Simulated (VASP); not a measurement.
Write the native input for VASP 6.6.1 that does the following.

```yaml
Task: single point
Functional: r2SCAN
Potentials_or_basis: VASP PAW PBE potentials, release 64 (Al, In_d, N)
Cutoff: 580 eV
k_mesh: 4 × 4 × 1
Occupations: fermi-dirac, width 0.05 eV
Spin: no spin polarisation
Dipole_correction: no
Further_INCAR_settings: ALGO = Normal; EDIFF = 1e-06; NBANDS = 51
```

System: AlInN2 (an interface model).

```
Al In N
1.0
     3.53693    0.00000    0.00000
    -1.76846    3.06307    0.00000
     0.00000    0.00000   15.21279
Al In N
3 3 6
Direct
  0.66667 0.33333 0.14123
  0.66667 0.33333 0.43174
  0.33333 0.66667 0.28557
  0.66667 0.33333 0.78319
  0.33333 0.66667 0.59658
  0.33333 0.66667 0.96960
  0.33333 0.66667 0.11633
  0.33333 0.66667 0.40823
  0.33333 0.66667 0.74222
  0.66667 0.33333 0.26378
  0.66667 0.33333 0.55693
  0.66667 0.33333 0.92861
```

These files were run (other wordings do the same):

POSCAR

```
AlInN2
1.0
    3.5369290000      0.0000000000      0.0000000000
   -1.7684650000      3.0630700000      0.0000000000
    0.0000000000      0.0000000000     15.2127870000
Al In N
3 3 6
Direct
    0.6666670000      0.3333330000      0.1412340000
    0.6666670000      0.3333330000      0.4317410000
    0.3333330000      0.6666670000      0.2855670000
    0.6666670000      0.3333330000      0.7831870000
    0.3333330000      0.6666670000      0.5965820000
    0.3333330000      0.6666670000      0.9695970000
    0.3333330000      0.6666670000      0.1163290000
    0.3333330000      0.6666670000      0.4082340000
    0.3333330000      0.6666670000      0.7422230000
    0.6666670000      0.3333330000      0.2637850000
    0.6666670000      0.3333330000      0.5569350000
    0.6666670000      0.3333330000      0.9286150000
```

INCAR.step1

```
SYSTEM = AlInN2
PREC = Accurate
ENCUT = 580
ISMEAR = -1
SIGMA = 0.05
LREAL = .FALSE.
LASPH = .TRUE.
NELM = 120
NBANDS = 51
GGA = PE
ALGO = Normal
EDIFF = 1E-5
LWAVE = .TRUE.
LCHARG = .FALSE.
GGA_COMPAT = .FALSE.
```

INCAR.step2

```
SYSTEM = AlInN2
PREC = Accurate
ENCUT = 580
EDIFF = 1E-6
ISMEAR = -1
SIGMA = 0.05
LREAL = .FALSE.
LASPH = .TRUE.
NELM = 120
ALGO = Normal
ISIF = 2
LWAVE = .FALSE.
LCHARG = .FALSE.
METAGGA = R2SCAN
LMIXTAU = .TRUE.
NBANDS = 51
ISTART = 1
GGA_COMPAT = .FALSE.
```

KPOINTS

```
Automatic mesh
0
G
  4 4 1
  0 0 0
```

Potentials or basis: VASP PAW PBE potentials, release 64 (Al, In_d, N).

Run with:

```sh
$ cat potpaw_PBE.64/Al/POTCAR potpaw_PBE.64/In_d/POTCAR potpaw_PBE.64/N/POTCAR > POTCAR
$ cp INCAR.step1 INCAR
$ mpirun -np 1 vasp_std > vasp.out
$ cp INCAR.step2 INCAR
$ mpirun -np 1 vasp_std > vasp.out
```

Results of the run:

* Pressure: -9.2 GPa
* Largest force: 0.215 eV/Å
* Band gap on the k mesh: 0.79 eV

Caveat: the k points lie up to 0.51 Å⁻¹ apart; semilocal functionals underestimate gaps, and a narrow one can read as zero; the PAW data sets were made with another functional, which shifts forces and pressure a little; spin-orbit coupling is left out, which moves the levels of the heavy elements.

It took 6.3 min on 1 thread of Intel(R) Xeon(R) Processor (Emerald Rapids) (shared host), peak memory 0.34 GiB.
